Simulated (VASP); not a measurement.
Write the native input for VASP 6.6.1 that does the following.

```
Task                   : single point
Functional             : PBE
Potentials or basis    : VASP PAW PBE potentials, release 64 (Ta_pv, Mo_sv, C)
Cutoff                 : 600 eV
k mesh                 : 5 × 4 × 3
Occupations            : gaussian, width 0.2 eV
Spin                   : no spin polarisation
Dipole correction      : no
Further INCAR settings : ALGO = Normal; EDIFF = 1e-06; NBANDS = 34
```

The structure of TaMo2C3 lies in POSCAR:

```
TaMo2C3
1.0
    2.9385845007      0.0000000000      0.0000000000
    0.0000000000      2.9851266617      0.0000000000
    0.0000000000      0.0000000000      7.6479824519
Ta Mo C
1 2 3
Direct
    0.5000000000      0.0000000000      0.3078632150
    0.0000000000      0.0000000000     -0.0176878538
    0.0000000000      0.5000000000      0.6658762104
    0.5000000000      0.5000000000      0.8806201252
    0.5000000000      0.5000000000      0.0873780191
    0.5000000000      0.0000000000      0.5759503141
```

The cell was generated, and may not be a known phase.

The input as run:

INCAR

```
  ALGO = Normal
  EDIFF = 1E-6
  ENCUT = 600
  GGA = PE
  GGA_COMPAT = F
  ISIF = 2
  ISMEAR = 0
  LASPH = T
  LCHARG = F
  LREAL = F
  LWAVE = F
  NBANDS = 34
  NELM = 120
  PREC = Accurate
  SIGMA = 0.2
```

KPOINTS

```
k-points
0
Gamma
  5 4 3
```

Potentials or basis: VASP PAW PBE potentials, release 64 (Ta_pv, Mo_sv, C).

The run is started by

```bash
$ cat potpaw_PBE.64/Ta_pv/POTCAR potpaw_PBE.64/Mo_sv/POTCAR potpaw_PBE.64/C/POTCAR > POTCAR
$ mpirun -np 1 vasp_std > vasp.out
```

It gave:

| Item | Value |
| --- | --- |
| Pressure | 0.5 GPa |
| Largest force | 0.040 eV/Å |
| Band gap on the k mesh | zero (an odd number of electrons rules out a gap without spin polarisation) |

Caveat: the k points lie up to 0.53 Å⁻¹ apart, too coarse for converged energies and pressures of a metal; spin-orbit coupling is left out, which moves the levels of the heavy elements; an odd number of electrons without spin polarisation forces a metal; a magnetic or distorted state may lie lower.

Wall time 58 s on 1 thread of Intel Xeon 8481C (shared host), peak memory 0.21 GiB.
